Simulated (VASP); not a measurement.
# N (P4/mmm) in VASP: single point with LDA

Aim: the single point of N with LDA.

Everything below comes from runs of VASP 6.6.1. Logs are shortened: lines on timing, memory, paths and dates and some standing lists are left out, and cuts for length are marked.

## Step 1: The cell of the first run

It takes space group P4/mmm (No. 123, tetragonal). The conventional cell has a = 3.153 Å, b = 3.153 Å, c = 3.756 Å, α = 90.00°, β = 90.00°, γ = 90.00°. N (site symmetry 4/mmm) has 6 N at 3.15 to 3.76 Å within 4.1 Å.

## Step 2: Single point, LDA

INCAR

```
PREC     = Accurate       # precision mode
ENCUT    = 600            # plane-wave cutoff, eV
EDIFF    = 1E-6           # SCF threshold, eV
ISMEAR   = -1             # smearing method
SIGMA    = 0.1            # smearing width, eV
LREAL    = False          # projectors in reciprocal space
LASPH    = True           # aspherical terms in the spheres
NELM     = 120            # most SCF steps
ALGO     = Normal         # electronic algorithm
ISIF     = 2              # what is computed and relaxed
LWAVE    = False          # write WAVECAR
LCHARG   = False          # write CHGCAR
NBANDS   = 12             # bands
GGA_COMPAT= False
```

KPOINTS

```
regular mesh
0
Gamma
  4 4 6
```

POSCAR

```
N
1.0
    4.4584850000      0.0000000000      0.0000000000
    0.0000000000      4.4584850000      0.0000000000
    0.0000000000      0.0000000000      3.7561090000
N
2
Direct
    0.5000000000      0.5000000000      0.0000000000
    0.0000000000      0.0000000000      0.0000000000
```

Potentials or basis: VASP PAW LDA potentials, release 64 (N).

The run is started by

```
cat potpaw_LDA.64/N/POTCAR > POTCAR
mpirun -np 1 vasp_std > vasp.out
```

OUTCAR:

```text
PREC = Accurate
   ENCUT = 600
   EDIFF = 1E-6
   ISMEAR = -1
   LREAL = False
   LASPH = True
   NELM = 120
   ISIF = 2

 ion  position               nearest neighbor table
   1  0.500  0.500  0.000-
   2  0.000  0.000  0.000-

  LATTYP: Found a simple tetragonal cell.
 ALAT       =     4.4584850000
 C/A-ratio  =     0.8424630788

  Lattice vectors:

 A1 = (   4.4584850000,   0.0000000000,   0.0000000000)
 A2 = (   0.0000000000,   4.4584850000,   0.0000000000)
 A3 = (   0.0000000000,   0.0000000000,   3.7561090000)

Analysis of symmetry for initial positions (statically):
=====================================================================
 Subroutine PRICEL returns following result:

  LATTYP: Found a simple tetragonal cell.
 ALAT       =     3.1526249773
 C/A-ratio  =     1.1914227119

  Lattice vectors:

 A1 = (   2.2292425000,  -2.2292425000,   0.0000000000)
 A2 = (   2.2292425000,   2.2292425000,   0.0000000000)
 A3 = (   0.0000000000,   0.0000000000,   3.7561090000)

   2 primitive cells build up your supercell.

 Routine SETGRP: Setting up the symmetry group for a
 simple tetragonal supercell.

 Subroutine GETGRP returns: Found 16 space group operations
 (whereof 16 operations were pure point group operations)
 out of a pool of 16 trial point group operations.

The static configuration has the point symmetry D_4h.

Analysis of symmetry for dynamics (positions and initial velocities):
=====================================================================
 Subroutine PRICEL returns following result:

  LATTYP: Found a simple tetragonal cell.
 ALAT       =     3.1526249773
 C/A-ratio  =     1.1914227119

  Lattice vectors:

 A1 = (   2.2292425000,  -2.2292425000,   0.0000000000)
 A2 = (   2.2292425000,   2.2292425000,   0.0000000000)
 A3 = (   0.0000000000,   0.0000000000,   3.7561090000)

   2 primitive cells build up your supercell.

 Routine SETGRP: Setting up the symmetry group for a
 simple tetragonal supercell.

 Subroutine GETGRP returns: Found 16 space group operations
 (whereof 16 operations were pure point group operations)
 out of a pool of 16 trial point group operations.

The dynamic configuration has the point symmetry D_4h.

 Subroutine INISYM returns: Found 16 space group operations
 (whereof 16 operations are pure point group operations),
 and found     2 'primitive' translations

----------------------------------------------------------------------------------------

                                     Primitive cell

  volume of cell :      37.3321

  direct lattice vectors                    reciprocal lattice vectors
     2.229242500 -2.229242500  0.000000000     0.224291435 -0.224291435  0.000000000
     2.229242500  2.229242500  0.000000000     0.224291435  0.224291435  0.000000000
     0.000000000  0.000000000  3.756109000     0.000000000  0.000000000  0.266232955

  length of vectors
     3.152624977  3.152624977  3.756109000     0.317195990  0.317195990  0.266232955

  position of ions in fractional coordinates (direct lattice)
     0.000000000  0.000000000  0.000000000

  ion indices of the primitive-cell ions
   primitive index   ion index
                 1           1

----------------------------------------------------------------------------------------

 KPOINTS: regular mesh

Automatic generation of k-mesh.
 Grid dimensions read from file:
 generate k-points for:    4    4    6

 Generating k-lattice:

  Cartesian coordinates                     Fractional coordinates (reciprocal lattice)
     0.056072859  0.000000000  0.000000000     0.250000000  0.000000000  0.000000000
     0.000000000  0.056072859  0.000000000     0.000000000  0.250000000  0.000000000
     0.000000000  0.000000000  0.044372159     0.000000000  0.000000000  0.166666667

  Length of vectors
     0.056072859  0.056072859  0.044372159

  Shift w.r.t. Gamma in fractional coordinates (k-lattice)
     0.000000000  0.000000000  0.000000000

 Subroutine IBZKPT returns following result:
 ===========================================

 Found     24 irreducible k-points:

 Following reciprocal coordinates:
            Coordinates               Weight
  0.000000  0.000000  0.000000      1.000000
  0.250000  0.000000  0.000000      4.000000
  0.500000  0.000000  0.000000      2.000000
  0.250000  0.250000  0.000000      4.000000
  0.500000  0.250000  0.000000      4.000000
  0.500000  0.500000  0.000000      1.000000
[... 16 lines left out ...]
  0.500000  0.250000  0.500000      4.000000
  0.500000  0.500000  0.500000      1.000000
   k-points           NKPTS =     24   k-points in BZ     NKDIM =     24   number of bands    NBANDS=     12
   number of dos      NEDOS =    301   number of ions     NIONS =      2
   total plane-waves  NPLWV =  38880
   dimension x,y,z NGX =    36 NGY =   36 NGZ =   30
   dimension x,y,z NGXF=    72 NGYF=   72 NGZF=   60
   ions per type =               2
   NGX,Y,Z   is equivalent  to a cutoff of  13.42, 13.42, 13.28 a.u.
   NGXF,Y,Z  is equivalent  to a cutoff of  26.85, 26.85, 26.56 a.u.
 SYSTEM =  unknown system
   PREC   = accura    normal or accurate (medium, high low for compatibility)
   ISTART =      0    job   : 0-new  1-cont  2-samecut
   ICHARG =      2    charge: 1-file 2-atom 10-const
   ISPIN  =      1    spin polarized calculation?
   LNONCOLLINEAR =      F non collinear calculations
   LSORBIT =      F    spin-orbit coupling
   LASPH  =      T    aspherical Exc in radial PAW
   ENCUT  =  600.0 eV  44.10 Ry    6.64 a.u.   8.90  8.90  7.50*2*pi/ulx,y,z
   NELM   =    120;   NELMIN=  2; NELMDL= -5     # of ELM steps
   EDIFF  = 0.1E-05   stopping-criterion for ELM
   LREAL  =      F    real-space projection
   EDIFFG = 0.1E-04   stopping-criterion for IOM
   NSW    =      0    number of steps for IOM
   IBRION =     -1    ionic relax: 0-MD 1-quasi-New 2-CG
   NFREE  =      0    steps in history (QN), initial steepest desc. (CG)
   ISIF   =      2    stress and relaxation
   ISYM   =      2    0-nonsym 1-usesym 2-fastsym
   POTIM  = 0.5000    time-step for ionic-motion
   TEBEG  =    0.0;   TEEND  =   0.0 temperature during run
   PSTRESS=    0.0 pullay stress
   NELECT =      10.0000    total number of electrons
   NUPDOWN=      -1.0000    fix difference up-down
   EMIN   =  10.00;   EMAX   =-10.00  energy-range for DOS
   EFERMI =   0.00;   METHOD = LEGACY
   ISMEAR =    -1;   SIGMA  =   0.10  broadening in eV -4-tet -1-fermi 0-gaus
   EFERMI_NEDOS =   21; number of points for ismear=-14 and -15
   IALGO  =     38    algorithm
   IMIX   =      4    mixing-type and parameters
     AMIX     =   0.40;   BMIX     =  1.00
     AMIX_MAG =   1.60;   BMIX_MAG =  1.00
  volume/ion in A,a.u.               =      37.33       251.93
  Fermi-wavevector in a.u.,A,eV,Ry     =   0.837601  1.582837  9.545515  0.701576
  Thomas-Fermi vector in A             =   1.951518
   LORBIT       =      0    0 simple, 1 ext, 2 COOP (PROOUT), +10 PAW based schemes
   GGA     = CA    functional components
   LHFCALC =     F    Hartree Fock is set to
   AEXX    =    0.0000 exact exchange contribution
   IVDW    =     0    specifies the selected vdW correction
   LEPSILON=     F    determine dielectric tensor
   LRPA    =     F    only Hartree local field effects (RPA)
 non-spin polarized calculation
  energy-cutoff  :      600.00
  volume of cell :       74.66
 maximum number of plane-waves:      2520
 NGX is ok and might be reduce to    36

 number of electron      10.0000002 magnetization

 Free energy of the ion-electron system (eV)
  ---------------------------------------------------
  ext. energy  EPLUGINS =         0.00000000
  ---------------------------------------------------
  free energy    TOTEN  =        -2.69469768 eV

  energy without entropy =       -2.42398072  energy(sigma->0) =       -2.55933920

 E-fermi :  -5.4541     XC(G=0):  -6.0413

 val. band max:       -5.4827715318   @ k =   0.5000   0.0000   0.5000
 cond. band min:      -5.4443895991   @ k =   0.2500   0.2500   0.3333
 fundamental gap:      0.0383819327
 Fermi energy:        -5.4541167502

 k-point     1 :       0.0000    0.0000    0.0000
  band No.  band energies     occupation
      1     -17.0487      2.00000
      2     -16.3558      2.00000
      3      -6.0414      1.99439
      4      -6.0414      1.99439
      5      -5.3833      0.66013
      6      -4.9463      0.01238
      7      -4.7429      0.00163
      8      -4.7429      0.00163
      9       1.2417      0.00000
     10       5.1898      0.00000
     11       8.5711      0.00000
     12       8.6397      0.00000

 k-point     2 :       0.2500    0.0000    0.0000
  band No.  band energies     occupation
      1     -16.9478      2.00000
      2     -16.4571      2.00000
      3      -5.9508      1.98617
      4      -5.8690      1.96891
      5      -5.3159      0.40126
      6      -5.0578      0.03731
      7      -5.0064      0.02247
      8      -4.9532      0.01326
      9       1.8463      0.00000
     10       4.8296      0.00000
     11       7.6972      0.00000
     12       8.8522      0.00000

 k-point     3 :       0.5000    0.0000    0.0000
  band No.  band energies     occupation
      1     -16.7026      2.00000
      2     -16.7026      2.00000
      3      -5.6083      1.64753
      4      -5.6083      1.64753
      5      -5.4298      0.87891
      6      -5.4298      0.87891
      7      -5.1575      0.09791
      8      -5.1575      0.09791
      9       3.2922      0.00000
     10       3.2922      0.00000
     11       8.5777      0.00000
     12       8.5777      0.00000
[... 286 lines left out ...]
 k-point    23 :       0.5000    0.2500    0.5000
  band No.  band energies     occupation
      1     -16.6077      2.00000
      2     -16.6077      2.00000
      3      -6.0542      1.99506
      4      -6.0542      1.99506
      5      -5.7502      1.90153
      6      -5.7502      1.90153
      7      -4.7959      0.00277
      8      -4.7959      0.00277
      9       4.5310      0.00000
     10       4.5310      0.00000
     11       7.2398      0.00000
     12       7.2398      0.00000

 k-point    24 :       0.5000    0.5000    0.5000
  band No.  band energies     occupation
      1     -16.5968      2.00000
      2     -16.5968      2.00000
      3      -6.3201      1.99965
      4      -6.3201      1.99965
      5      -5.7252      1.87535
      6      -5.7252      1.87535
      7      -4.5487      0.00023
      8      -4.5487      0.00023
      9       4.5474      0.00000
     10       4.5474      0.00000
     11       7.3332      0.00000
     12       7.3332      0.00000

------------------------ aborting loop because EDIFF is reached ----------------------------------------

  FORCE on cell =-STRESS in cart. coord.  units (eV):
  Direction    XX          YY          ZZ          XY          YZ          ZX
  --------------------------------------------------------------------------------------
  -------------------------------------------------------------------------------------
  Total       -4.7412323     -4.7412323     -1.7007159      0.0000000      0.0000000     -0.0000000
  in kB     -101.7393618   -101.7393618    -36.4946783      0.0000000      0.0000000     -0.0000000
  external PRESSURE =     -79.9911340 kB  Pullay stress =       0.0000000 kB

 VOLUME and BASIS-vectors are now :
 -----------------------------------------------------------------------------
  energy-cutoff  :      600.00
  volume of cell :       74.66
      direct lattice vectors                 reciprocal lattice vectors
     4.458485000  0.000000000  0.000000000     0.224291435  0.000000000  0.000000000
     0.000000000  4.458485000  0.000000000     0.000000000  0.224291435  0.000000000
     0.000000000  0.000000000  3.756109000     0.000000000  0.000000000  0.266232955

 POSITION                                       TOTAL-FORCE (eV/Angst)
 -----------------------------------------------------------------------------------
      2.22924      2.22924      0.00000         0.000000      0.000000     -0.000000
      0.00000      0.00000      0.00000        -0.000000     -0.000000      0.000000
 -----------------------------------------------------------------------------------
    total drift:                                0.000000      0.000000      0.000000

  FREE ENERGIE OF THE ION-ELECTRON SYSTEM (eV)
  ---------------------------------------------------
  free  energy   TOTEN  =        -2.6946976796 eV

  energy  without entropy=       -2.4239807192  energy(sigma->0) =       -2.55933920
```

It took 12 s on 1 thread of Intel Xeon 8481C, shared host; peak memory 0.16 GiB.

Results:

* Free energy: -2.6947 eV
* Pressure: -8.0 GPa
* Band gap on the k mesh: zero (bands 5 and 6 overlap by 0.61 eV)

Stress tensor (GPa, compression positive):
```
-10.17   0.00   0.00
  0.00 -10.17   0.00
  0.00   0.00  -3.65
```

Caveat: the stress differs along the axes, from -10 to -4 GPa; the nearest neighbours stand farther apart than a usual bond.

The gap in the log of VASP goes by the Fermi energy; the results here count the filled bands.